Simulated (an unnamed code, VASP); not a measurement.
One calculation of Sb, two programs

```xyz
2
Lattice="2.2418 1.2943 3.8393 -2.2418 1.2943 3.8393 0.0000 -2.5886 3.8393" Properties=species:S:1:pos:R:3 pbc="T T T"
Sb    0.0000    0.0000    2.7135
Sb    0.0000    0.0000    8.8045
```

Alike in both runs: task single point; functional PBEsol; k mesh 15 × 15 × 15; occupations fermi-dirac, width 0.1 eV; no spin polarisation.

```csv
,VASP,unnamed code
version,VASP 6.6.1,unnamed code
potentials or method,"VASP PAW PBE potentials, release 64 (Sb)","plane waves (420 eV) with PAW, scalar-relativistic"
plane-wave cutoff (eV),500,420
valence electrons in the cell,10,30
```

VASP gave:

```
pressure (GPa)                                                : -5.1
traceless stress, the component that is largest in VASP (GPa) : 0.50
```

Task: Estimate the unnamed code's values.

Result: Pressure (GPa): -5.2; traceless stress, the component that is largest in VASP (GPa): 0.52.

VASP's potentials were made for PBE, not for PBEsol, and the unnamed code warns of the same on its side. With one functional, cell and mesh, what is left measures potentials, basis and numerics. VASP's potentials hold 10 valence electrons a cell and the unnamed code's 30, so a difference there can come from the potentials and not from the codes.

Neither program's run includes spin-orbit coupling.
